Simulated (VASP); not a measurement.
Fe:

```
Fe
1.0
     0.00000    2.51451    2.51451
     2.51451    0.00000    2.51451
     2.51451    2.51451    0.00000
Fe
2
Direct
  0.12500 0.12500 0.12500
  0.87500 0.87500 0.87500
```

- Program: VASP 6.6.1
- Task: relaxation of cell and atoms
- Functional: RPBE
- Potentials or basis: VASP PAW PBE potentials, release 64 (Fe)
- Cutoff: 600 eV
- k mesh: 11 × 11 × 11
- Occupations: fermi-dirac, width 0.1 eV
- Spin: no spin polarisation

At the start: pressure -9.0 GPa; volume 15.90 Å³/atom.

Where does the relaxation end?

Over 3 steps the energy falls by 35.8 meV/atom and the volume is 14.72 Å³/atom (-7.4 %); space group Fd-3m (No. 227, to 0.05 Å).

Step by step:
```csv
step,energy change (eV),largest force (eV/Å),pressure (GPa),volume (Å³)
1,0.0000,0.0000,-9.04,31.80
2,-0.0302,0.0000,8.78,27.84
3,-0.0716,0.0000,-0.04,29.45
```

Final structure:
```
CELL_PARAMETERS angstrom
0.00000 2.45099 2.45099
2.45099 0.00000 2.45099
2.45099 2.45099 0.00000
ATOMIC_POSITIONS crystal
Fe 0.12500 0.12500 0.12500
Fe 0.87500 0.87500 0.87500
```

Caveat: the PAW data sets were made with another functional, which shifts forces and pressure a little; the run has no spin polarisation.

Timing: the RPBE cell relaxation behind this (2 atoms in its input) took 25 s of wall time on one MPI rank of Intel Xeon 6975P-C (Granite Rapids). Command: `mpirun -np 1 vasp_std > vasp.out`. The host was shared with other jobs, which can slow a run.
